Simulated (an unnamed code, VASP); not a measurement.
# Two plane-wave programs on Li2O

```
O Li
1.0
     0.00000    2.32685    2.32685
     2.32685    0.00000    2.32685
     2.32685    2.32685    0.00000
O Li
1 2
Direct
  0.00000 0.00000 0.00000
  0.25000 0.25000 0.25000
  0.75000 0.75000 0.75000
```

Alike in both runs: task single point; functional PBE; k mesh 10 × 10 × 10; occupations gaussian, width 0.02 eV; no spin polarisation.

|  | VASP | unnamed code |
| --- | --- | --- |
| version | VASP 6.6.1 | unnamed code |
| potentials or method | VASP PAW PBE potentials, release 64 (O, Li_sv) | unnamed-code PAW |
| plane-wave cutoff (eV) | 750 | 420 |
| valence electrons in the cell | 12 | 12 |

VASP gave:

| Property | Result |
| --- | --- |
| gap on the k mesh at the Fermi level (eV) | 4.94 |
| least direct gap on the mesh (eV) | 5.11 |
| pressure (GPa) | -1.7 |

**Question.** What did the unnamed code give for the same quantities?

**Answer.** gap on the k mesh at the Fermi level (eV): 4.95; least direct gap on the mesh (eV): 5.11; pressure (GPa): -1.4.

Time and hardware:

- unnamed code: 0.36 s of wall time on 2 threads of an Intel Xeon 6975P-C (Granite Rapids), started by `dft run input.yaml --threads 2 --pin off --max-ram 5632MiB --backend cpu --events-out ev --progress --plain --runs-dir out`.

Each time is that of a single run on a shared host, so it is rough. A run may also have computed things that aren't shown. The unnamed code was a development build.
